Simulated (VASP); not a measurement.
Set up this calculation in VASP 6.6.1, as the native input.

```
Task                   : single point
Functional             : PBE
Potentials or basis    : VASP PAW PBE potentials, release 64 (Ga_d, B, Sb)
Cutoff                 : 520 eV
k mesh                 : 6 × 6 × 4
Occupations            : gaussian, width 0.1 eV
Spin                   : no spin polarisation
Dipole correction      : no
Further INCAR settings : ALGO = Normal; EDIFF = 1e-06; NBANDS = 35
```

The structure of Ga3BSb2 lies in POSCAR:

```
Ga3BSb2
1.0
    5.1099190710      0.0000000000      0.0000000000
   -2.5549595355      4.4253197268      0.0000000000
    0.0000000000      0.0000000000      5.5226408383
Ga B Sb
3 1 2
Direct
    0.3333333333      0.6666666667      0.7633419502
    0.6666666667      0.3333333333      0.2366580498
    0.0000000000      0.0000000000      0.0000000000
    0.0000000000      0.0000000000      0.5000000000
    0.3333333333      0.6666666667      0.2715115758
    0.6666666667      0.3333333333      0.7284884242
```

The cell was generated, and may not be a known phase.

One way to write it, as run:

INCAR

```
SYSTEM = Ga3BSb2
PREC = Accurate
ENCUT = 520
EDIFF = 1E-6
ISMEAR = 0
SIGMA = 0.1
LREAL = .FALSE.
LASPH = .TRUE.
NELM = 100
ALGO = Normal
ISIF = 2
LWAVE = .FALSE.
LCHARG = .TRUE.
GGA = PE
LELF = .TRUE.
LVHAR = .TRUE.
NBANDS = 35
```

KPOINTS

```
regular mesh
0
G
  6 6 4
  0 0 0
```

Potentials or basis: VASP PAW PBE potentials, release 64 (Ga_d, B, Sb).

Run with:

```bash
$ cat potpaw_PBE.64/Ga_d/POTCAR potpaw_PBE.64/B/POTCAR potpaw_PBE.64/Sb/POTCAR > POTCAR
$ mpirun -np 1 vasp_std > vasp.out
```

It gave:

The pressure is 0.0 GPa, the largest force is 0.010 eV/Å and the band gap on the k mesh is zero (bands 26 and 27 overlap by 2.11 eV).

Caveat: spin-orbit coupling is left out, which moves the levels of the heavy elements.

It took 53 s on 1 thread of Intel(R) Xeon(R) 6975P-C (Granite Rapids), on a shared host, peak memory 0.3 GiB.
